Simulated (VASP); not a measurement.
A run of VASP 6.6.1 is set up as follows.

File POSCAR:

```
BN
1.0
    3.2074244310      0.0000000000      0.0000000000
    0.0000000000      3.2074244310      0.0000000000
    0.0000000000      0.0000000000      3.6315876398
B N
2 2
Direct
    0.0000000000      0.5000000000      0.0000154880
    0.5000000000      0.0000000000      0.9999845120
    0.0000000000      0.0000000000      0.0000000000
    0.5000000000      0.5000000000      0.0000000000
```

Contents of INCAR.step1:

```
ALGO = Normal
EDIFF = 1E-4
ENCUT = 520
GGA = PE
ISMEAR = 0
LASPH = T
LCHARG = F
LREAL = F
LWAVE = T
NBANDS = 16
NELM = 60
PREC = Accurate
SIGMA = 0.1
```

The input INCAR.step2:

```
ALGO = Normal
EDIFF = 1E-6
ENCUT = 520
ISIF = 2
ISMEAR = 0
ISTART = 1
LASPH = T
LCHARG = F
LMIXTAU = T
LREAL = F
LWAVE = F
METAGGA = R2SCAN
NBANDS = 16
NELM = 60
PREC = Accurate
SIGMA = 0.1
```

Contents of KPOINTS:

```
k-points
0
Gamma
  6 6 4
```

Potentials or basis: VASP PAW PBE potentials, release 64 (B, N).

Launch:

```sh
$ cat potpaw_PBE.64/B/POTCAR potpaw_PBE.64/N/POTCAR > POTCAR
$ cp INCAR.step1 INCAR
$ mpirun -np 1 vasp_std > vasp.out
$ cp INCAR.step2 INCAR
$ mpirun -np 1 vasp_std > vasp.out
```

Task: Predict the band gap on the k mesh.

Result: Zero (bands 8 and 9 overlap by 0.67 eV).

Task: Estimate the pressure.

Result: 0.4 GPa.

Stress tensor (GPa, compression positive):
```
 0.58  0.00  0.00
 0.00  0.58  0.00
 0.00  0.00 -0.06
```

Caveat: the k points lie up to 0.43 Å⁻¹ apart, too coarse for converged energies and pressures of a metal; semilocal functionals underestimate gaps, and a narrow one can read as zero; the PAW data sets were made with another functional, which shifts forces and pressure a little.

Time and hardware: the r2SCAN single point behind this (4 atoms in its input) took 20 s of wall time on one MPI rank of Intel Xeon 6975P-C (Granite Rapids). The host was shared with other jobs, which can slow a run.
